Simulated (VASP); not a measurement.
# Ti7SnO16 (P1) in VASP: single point with PBEsol

Aim: the single point of Ti7SnO16 with PBEsol.

Everything below comes from runs of VASP 6.6.1. Logs are shortened: lines on timing, memory, paths and dates and some standing lists are left out, and cuts for length are marked.

## 1. The cell of the first run

The typed cell holds 72 atoms: a = 9.243 Å, b = 9.243 Å, c = 8.923 Å, α = 90.00°, β = 90.00°, γ = 90.00°.

## 2. Single point, PBEsol

File INCAR:

```
SYSTEM = Ti7SnO16
PREC = Accurate ; ENCUT = 600
EDIFF = 1E-6 ; ISMEAR = -1
SIGMA = 0.05 ; LREAL = Auto
LASPH = .True. ; NELM = 120
ALGO = Normal ; ISIF = 2
LWAVE = .False. ; LCHARG = .True.
GGA = PS ; LELF = .True.
LVHAR = .True. ; NBANDS = 333
ISYM = 0 ; GGA_COMPAT = .False.
NCORE = 4
```

File KPOINTS:

```
Automatic mesh
0
Gamma
  1 1 1
  0.25 0.25 0.25
```

File POSCAR:

```
Ti7SnO16
1.0
    9.2428804953      0.0000000000      0.0000000000
    0.0000000000      9.2432948959      0.0000000000
    0.0000000000      0.0000000000      8.9228538971
Ti Sn O
21 3 48
Direct
    0.9921490000      0.9923120000      0.9969240000
    0.0088990000      0.0077850000      0.6679300000
    0.9945910000      0.5069030000      0.0054920000
    0.0086630000      0.4921110000      0.3374440000
    0.9946040000      0.5047620000      0.6688780000
    0.4950460000      0.0064470000      0.0065120000
    0.5085730000      0.9919950000      0.3374140000
    0.4943420000      0.0047930000      0.6702240000
    0.4977130000      0.4977240000      0.0025670000
    0.4991420000      0.4989070000      0.3326740000
    0.5034610000      0.5023410000      0.6623620000
    0.2471830000      0.2448370000      0.1611980000
    0.2617690000      0.2529610000      0.4976110000
    0.2425110000      0.2598680000      0.8330420000
    0.2516130000      0.7504530000      0.1699710000
    0.2502410000      0.7486660000      0.4947580000
    0.7506240000      0.2516820000      0.1701140000
    0.7494100000      0.2492670000      0.4949030000
    0.7439430000      0.7401900000      0.1718900000
    0.7574260000      0.7504070000      0.5075280000
    0.7409890000      0.7578250000      0.8360590000
    0.0000770000      0.9995790000      0.3322580000
    0.2518790000      0.7482360000      0.8324020000
    0.7487180000      0.2513170000      0.8324320000
    0.1534160000      0.1546630000      0.9989670000
    0.1568110000      0.1562260000      0.3326130000
    0.1544100000      0.1531430000      0.6658130000
    0.1511680000      0.6471330000      0.0080600000
    0.1526850000      0.6533260000      0.3324410000
    0.1510860000      0.6470190000      0.6567420000
    0.6478650000      0.1504110000      0.0079330000
    0.6544060000      0.1515890000      0.3325330000
    0.6471960000      0.1508010000      0.6567750000
    0.6514910000      0.6527830000      0.9988980000
    0.6511020000      0.6501190000      0.3320690000
    0.6529690000      0.6520610000      0.6661390000
    0.3470410000      0.3479560000      0.9988820000
    0.3492790000      0.3483190000      0.3328810000
    0.3480800000      0.3476370000      0.6661190000
    0.3531400000      0.8485100000      0.0080830000
    0.3468030000      0.8473780000      0.3326060000
    0.3529740000      0.8491850000      0.6566160000
    0.8491910000      0.3524080000      0.0080890000
    0.8483070000      0.3457660000      0.3325640000
    0.8494840000      0.3525410000      0.6567840000
    0.8464070000      0.8467980000      0.9987200000
    0.8435650000      0.8428180000      0.3322910000
    0.8466480000      0.8458880000      0.6663460000
    0.0976910000      0.4027760000      0.1680880000
    0.0992010000      0.4020200000      0.4969100000
    0.0964130000      0.4018910000      0.8314020000
    0.1012910000      0.8988610000      0.1558520000
    0.1012020000      0.8987180000      0.5085180000
    0.0953230000      0.9051820000      0.8325700000
    0.5967320000      0.4023260000      0.1657430000
    0.5974680000      0.4029330000      0.4985780000
    0.5934260000      0.4066140000      0.8325620000
    0.5969600000      0.9018200000      0.1679260000
    0.5985340000      0.9010260000      0.4966290000
    0.5982260000      0.9035630000      0.8314470000
    0.4019240000      0.0984200000      0.1674440000
    0.4035280000      0.0980510000      0.4968240000
    0.4023240000      0.0957360000      0.8329420000
    0.4030500000      0.5962880000      0.1664290000
    0.4036030000      0.5966630000      0.4984710000
    0.4069150000      0.5930970000      0.8320500000
    0.8993160000      0.1007340000      0.1559940000
    0.8994560000      0.1005020000      0.5088390000
    0.9056310000      0.0948310000      0.8320650000
    0.9008420000      0.5976590000      0.1671720000
    0.9027130000      0.5970780000      0.4967790000
    0.9041120000      0.5975700000      0.8330810000
```

Potentials or basis: VASP PAW PBE potentials, release 64 (Ti_sv, Sn_d, O).

Run with:

```bash
$ cat potpaw_PBE.64/Ti_sv/POTCAR potpaw_PBE.64/Sn_d/POTCAR potpaw_PBE.64/O/POTCAR > POTCAR
$ mpirun -np 4 vasp_std > vasp.out
```

OUTCAR:

```text
SYSTEM = Ti7SnO16
   PREC = Accurate
   ENCUT = 600
   EDIFF = 1E-6
   ISMEAR = -1
   LREAL = Auto
   LASPH = .True.
   NELM = 120
   ISIF = 2
   GGA = PS
   ISYM = 0

 ion  position               nearest neighbor table
   1  0.992  0.992  0.997-  46 1.90  69 1.92  54 1.93  67 1.94  52 1.94  25 2.12  22 2.99
   2  0.009  0.008  0.668-  27 1.90  54 1.92  69 1.92  53 1.94  68 1.94  48 2.12  22 3.00
   3  0.995  0.507  0.005-  70 1.88  72 1.94  28 1.94  43 1.96  49 1.98  51 2.06
   4  0.009  0.492  0.337-  50 1.85  49 1.91  71 1.98  29 2.00  44 2.01  70 2.06
   5  0.995  0.505  0.669-  72 1.89  45 1.95  71 1.95  30 1.96  51 1.97  50 2.05
   6  0.495  0.006  0.007-  61 1.88  31 1.94  63 1.95  40 1.96  58 1.97  60 2.06
   7  0.509  0.992  0.337-  59 1.85  58 1.91  62 1.98  32 2.00  41 2.01  61 2.06
   8  0.494  0.005  0.670-  63 1.88  42 1.95  33 1.96  62 1.96  60 1.97  59 2.06
   9  0.498  0.498  0.003-  64 1.93  55 1.93  57 1.95  66 1.95  37 1.96  34 2.02
  10  0.499  0.499  0.333-  65 1.95  64 1.95  56 1.95  55 1.96  38 1.96  35 1.98
  11  0.503  0.502  0.662-  56 1.93  65 1.94  57 1.94  66 1.95  36 1.96  39 2.03
  12  0.247  0.245  0.161-  25 1.88  26 1.93  37 1.96  61 1.97  49 2.01  38 2.04
  13  0.262  0.253  0.498-  38 1.90  39 1.91  62 1.94  26 1.98  27 2.02  50 2.04
  14  0.243  0.260  0.833-  51 1.88  37 1.95  25 1.95  39 1.96  27 1.97  63 2.12
  15  0.252  0.750  0.170-  41 1.92  29 1.93  40 1.95  52 1.96  28 1.96  64 2.00  16 2.90  23 3.01
[... 62 lines left out ...]
  71  0.903  0.597  0.497-   5 1.95  20 1.95   4 1.98
  72  0.904  0.598  0.833-   5 1.89   3 1.94  21 2.11

IMPORTANT INFORMATION: All symmetrisations will be switched off!
NOSYMM: (Re-)initialisation of all symmetry stuff for point group C_1.

----------------------------------------------------------------------------------------

                                     Primitive cell

  volume of cell :     762.3211

  direct lattice vectors                    reciprocal lattice vectors
     9.242880495  0.000000000  0.000000000     0.108191380  0.000000000  0.000000000
     0.000000000  9.243294896  0.000000000     0.000000000  0.108186530  0.000000000
     0.000000000  0.000000000  8.922853897     0.000000000  0.000000000  0.112071767

  length of vectors
     9.242880495  9.243294896  8.922853897     0.108191380  0.108186530  0.112071767

  position of ions in fractional coordinates (direct lattice)
     0.992149000  0.992312000  0.996924000
     0.008899000  0.007785000  0.667930000
     0.994591000  0.506903000  0.005492000
     0.008663000  0.492111000  0.337444000
     0.994604000  0.504762000  0.668878000
     0.495046000  0.006447000  0.006512000
[... 64 lines left out ...]
     0.902713000  0.597078000  0.496779000
     0.904112000  0.597570000  0.833081000

  ion indices of the primitive-cell ions
   primitive index   ion index
                 1           1
                 2           2
                 3           3
                 4           4
                 5           5
                 6           6
[... 64 lines left out ...]
                71          71
                72          72

----------------------------------------------------------------------------------------

 KPOINTS: Automatic mesh

Automatic generation of k-mesh.
 Grid dimensions read from file:
 generate k-points for:    1    1    1

 Generating k-lattice:

  Cartesian coordinates                     Fractional coordinates (reciprocal lattice)
     0.108191380  0.000000000  0.000000000     1.000000000  0.000000000  0.000000000
     0.000000000  0.108186530  0.000000000     0.000000000  1.000000000  0.000000000
     0.000000000  0.000000000  0.112071767     0.000000000  0.000000000  1.000000000

  Length of vectors
     0.108191380  0.108186530  0.112071767

  Shift w.r.t. Gamma in fractional coordinates (k-lattice)
     0.250000000  0.250000000  0.250000000

 Subroutine IBZKPT returns following result:
 ===========================================

 Found      4 irreducible k-points:

 Following reciprocal coordinates:
            Coordinates               Weight
  0.250000  0.250000  0.250000      2.000000
 -0.250000 -0.250000  0.250000      2.000000
  0.250000 -0.250000 -0.250000      2.000000
 -0.250000  0.250000 -0.250000      2.000000
   k-points           NKPTS =      4   k-points in BZ     NKDIM =      4   number of bands    NBANDS=    333
   number of dos      NEDOS =    301   number of ions     NIONS =     72
   total plane-waves  NPLWV = 460800
   dimension x,y,z NGX =    80 NGY =   80 NGZ =   72
   dimension x,y,z NGXF=   160 NGYF=  160 NGZF=  144
   ions per type =              21   3  48
   NGX,Y,Z   is equivalent  to a cutoff of  14.39, 14.39, 13.41 a.u.
   NGXF,Y,Z  is equivalent  to a cutoff of  28.78, 28.78, 26.83 a.u.
 SYSTEM =  Ti7SnO16
   PREC   = accura    normal or accurate (medium, high low for compatibility)
   ISTART =      0    job   : 0-new  1-cont  2-samecut
   ICHARG =      2    charge: 1-file 2-atom 10-const
   ISPIN  =      1    spin polarized calculation?
   LNONCOLLINEAR =      F non collinear calculations
   LSORBIT =      F    spin-orbit coupling
   LASPH  =      T    aspherical Exc in radial PAW
   ENCUT  =  600.0 eV  44.10 Ry    6.64 a.u.  18.46 18.46 17.82*2*pi/ulx,y,z
   NELM   =    120;   NELMIN=  2; NELMDL= -5     # of ELM steps
   EDIFF  = 0.1E-05   stopping-criterion for ELM
   LREAL  =      T    real-space projection
   EDIFFG = 0.1E-04   stopping-criterion for IOM
   NSW    =      0    number of steps for IOM
   IBRION =     -1    ionic relax: 0-MD 1-quasi-New 2-CG
   NFREE  =      0    steps in history (QN), initial steepest desc. (CG)
   ISIF   =      2    stress and relaxation
   ISYM   =      0    0-nonsym 1-usesym 2-fastsym
   POTIM  = 0.5000    time-step for ionic-motion
   TEBEG  =    0.0;   TEEND  =   0.0 temperature during run
   PSTRESS=    0.0 pullay stress
   NELECT =     582.0000    total number of electrons
   NUPDOWN=      -1.0000    fix difference up-down
   EMIN   =  10.00;   EMAX   =-10.00  energy-range for DOS
   EFERMI =   0.00;   METHOD = LEGACY
   ISMEAR =    -1;   SIGMA  =   0.05  broadening in eV -4-tet -1-fermi 0-gaus
   EFERMI_NEDOS =   21; number of points for ismear=-14 and -15
   IALGO  =     38    algorithm
   IMIX   =      4    mixing-type and parameters
     AMIX     =   0.40;   BMIX     =  1.00
     AMIX_MAG =   1.60;   BMIX_MAG =  1.00
  volume/ion in A,a.u.               =      10.59        71.45
  Fermi-wavevector in a.u.,A,eV,Ry     =   1.496247  2.827496 30.460097  2.238754
  Thomas-Fermi vector in A             =   2.608288
   LORBIT       =      0    0 simple, 1 ext, 2 COOP (PROOUT), +10 PAW based schemes
   GGA     = PS    functional components
   LHFCALC =     F    Hartree Fock is set to
   AEXX    =    0.0000 exact exchange contribution
   IVDW    =     0    specifies the selected vdW correction
   LEPSILON=     F    determine dielectric tensor
   LRPA    =     F    only Hartree local field effects (RPA)
 non-spin polarized calculation
  energy-cutoff  :      600.00
  volume of cell :      762.32
 maximum number of plane-waves:     25445
 NGX is ok and might be reduce to    80

 number of electron     581.9999971 magnetization

 Free energy of the ion-electron system (eV)
  ---------------------------------------------------
  ext. energy  EPLUGINS =         0.00000000
  ---------------------------------------------------
  free energy    TOTEN  =      -647.55751257 eV

  energy without entropy =     -647.55751257  energy(sigma->0) =     -647.55751257

 E-fermi :   5.8462     XC(G=0): -11.6791

 val. band max:        4.7714343869   @ k =   0.2500  -0.2500  -0.2500
 cond. band min:       6.9240569233   @ k =  -0.2500   0.2500  -0.2500
 fundamental gap:      2.1526225365
 Fermi energy:         5.8462401714

 k-point     1 :       0.2500    0.2500    0.2500
  band No.  band energies     occupation
      1     -51.7459      2.00000
      2     -51.7227      2.00000
      3     -51.7148      2.00000
      4     -51.7059      2.00000
      5     -51.7053      2.00000
      6     -51.6979      2.00000
[... 295 lines left out ...]
    302       7.3835      0.00000
    303       7.4037      0.00000

 k-point     2 :      -0.2500   -0.2500    0.2500
  band No.  band energies     occupation
      1     -51.7459      2.00000
      2     -51.7227      2.00000
      3     -51.7148      2.00000
      4     -51.7059      2.00000
      5     -51.7053      2.00000
      6     -51.6979      2.00000
[... 295 lines left out ...]
    302       7.3765      0.00000
    303       7.3920      0.00000

 k-point     3 :       0.2500   -0.2500   -0.2500
  band No.  band energies     occupation
      1     -51.7459      2.00000
      2     -51.7227      2.00000
      3     -51.7148      2.00000
      4     -51.7059      2.00000
      5     -51.7053      2.00000
      6     -51.6979      2.00000
[... 295 lines left out ...]
    302       7.3860      0.00000
    303       7.4084      0.00000

 k-point     4 :      -0.2500    0.2500   -0.2500
  band No.  band energies     occupation
      1     -51.7459      2.00000
      2     -51.7227      2.00000
      3     -51.7148      2.00000
      4     -51.7059      2.00000
      5     -51.7053      2.00000
      6     -51.6979      2.00000
[... 295 lines left out ...]
    302       7.3876      0.00000
    303       7.4018      0.00000
 [bands above 303 left out]

------------------------ aborting loop because EDIFF is reached ----------------------------------------

  FORCE on cell =-STRESS in cart. coord.  units (eV):
  Direction    XX          YY          ZZ          XY          YZ          ZX
  --------------------------------------------------------------------------------------
  -------------------------------------------------------------------------------------
  Total        1.8387639      1.7958702      3.1091270     -0.6447742      0.0596627     -0.1514946
  in kB        3.8645473      3.7743973      6.5344812     -1.3551280      0.1253936     -0.3183976
  external PRESSURE =       4.7244752 kB  Pullay stress =       0.0000000 kB

 VOLUME and BASIS-vectors are now :
 -----------------------------------------------------------------------------
  energy-cutoff  :      600.00
  volume of cell :      762.32
      direct lattice vectors                 reciprocal lattice vectors
     9.242880495  0.000000000  0.000000000     0.108191380  0.000000000  0.000000000
     0.000000000  9.243294896  0.000000000     0.000000000  0.108186530  0.000000000
     0.000000000  0.000000000  8.922853897     0.000000000  0.000000000  0.112071767

 POSITION                                       TOTAL-FORCE (eV/Angst)
 -----------------------------------------------------------------------------------
      9.17031      9.17223      8.89541         0.005122      0.003116     -0.012688
      0.08225      0.07196      5.95984        -0.012880     -0.009571      0.017821
      9.19289      4.68545      0.04900         0.017771     -0.022051     -0.062057
      0.08007      4.54873      3.01096        -0.043479      0.043790     -0.031603
      9.19301      4.66566      5.96830         0.025300     -0.022730     -0.009830
      4.57565      0.05959      0.05811         0.017449     -0.036145     -0.071863
[... 64 lines left out ...]
      8.34367      5.51897      4.43269         0.001548     -0.007190      0.014964
      8.35660      5.52352      7.43346        -0.034843      0.031480      0.024015
 -----------------------------------------------------------------------------------
    total drift:                               -0.009587      0.007144     -0.000688

  FREE ENERGIE OF THE ION-ELECTRON SYSTEM (eV)
  ---------------------------------------------------
  free  energy   TOTEN  =      -647.5575125680 eV

  energy  without entropy=     -647.5575125662  energy(sigma->0) =     -647.55751257
```

Run time: 12 min. Hardware: 4 MPI ranks of Intel Xeon Platinum 8488C (Sapphire Rapids), shared host; peak memory 0.45 GiB.

What came out:

```
Free energy            : -647.5575 eV
Pressure               : 0.5 GPa
Largest force          : 0.082 eV/Å
Band gap on the k mesh : 2.15 eV
```

Forces on the atoms (eV/Å):
```
Ti   0.005  0.003 -0.013
Ti  -0.013 -0.010  0.018
Ti   0.018 -0.022 -0.062
Ti  -0.043  0.044 -0.032
Ti   0.025 -0.023 -0.010
Ti   0.017 -0.036 -0.072
Ti  -0.043  0.032 -0.028
Ti   0.023 -0.030 -0.026
Ti  -0.005  0.004 -0.021
Ti   0.004  0.003  0.001
Ti  -0.008  0.009  0.038
Ti   0.015  0.021  0.017
Ti  -0.014  0.010 -0.010
Ti   0.019 -0.037 -0.024
Ti   0.026 -0.014 -0.041
Ti   0.012 -0.026  0.056
Ti  -0.018  0.019 -0.033
Ti  -0.022  0.007  0.048
Ti   0.000  0.014 -0.043
Ti  -0.030 -0.010 -0.058
Ti   0.037 -0.021 -0.025
Sn  -0.008  0.005  0.011
Sn  -0.007  0.006  0.000
Sn   0.012 -0.010 -0.001
O   -0.033 -0.048 -0.021
O   -0.008 -0.008  0.015
O   -0.013 -0.004 -0.003
O   -0.019 -0.023  0.027
O   -0.029 -0.013 -0.015
O   -0.024 -0.019 -0.034
O   -0.011 -0.019  0.030
O   -0.021 -0.017 -0.018
O   -0.012 -0.028 -0.036
O   -0.016 -0.026  0.003
O   -0.014 -0.021  0.031
O   -0.024 -0.016  0.001
O    0.019  0.029 -0.004
O    0.013  0.008 -0.027
O    0.029  0.014 -0.003
O    0.017  0.015  0.028
O    0.014  0.029 -0.002
O    0.024  0.029 -0.034
O    0.029  0.009  0.025
O    0.023  0.025  0.001
O    0.026  0.023 -0.035
O    0.011  0.021 -0.007
O    0.008  0.010 -0.007
O    0.051  0.035  0.017
O    0.025 -0.018 -0.009
O    0.025 -0.029  0.055
O   -0.023  0.032  0.026
O   -0.003  0.010  0.021
O    0.000 -0.008 -0.016
O    0.008 -0.007 -0.001
O    0.023 -0.011  0.014
O    0.016 -0.024 -0.007
O    0.013 -0.015 -0.001
O    0.023 -0.017  0.002
O    0.019 -0.022  0.063
O   -0.034  0.026  0.031
O   -0.010  0.019  0.049
O   -0.003 -0.005  0.015
O   -0.035  0.042  0.036
O   -0.018  0.016  0.006
O   -0.017  0.018 -0.004
O    0.001 -0.001  0.000
O    0.003 -0.002  0.029
O   -0.004  0.001 -0.023
O   -0.011  0.011 -0.003
O   -0.005  0.013  0.052
O    0.002 -0.007  0.015
O   -0.035  0.031  0.024
```

Stress tensor (GPa, compression positive):
```
 0.39 -0.14 -0.03
-0.14  0.38  0.01
-0.03  0.01  0.65
```

Caveat: the PAW data sets were made with another functional, which shifts forces and pressure a little; spin-orbit coupling is left out, which moves the levels of the heavy elements; a shifted mesh leaves out Γ, where band edges can lie.
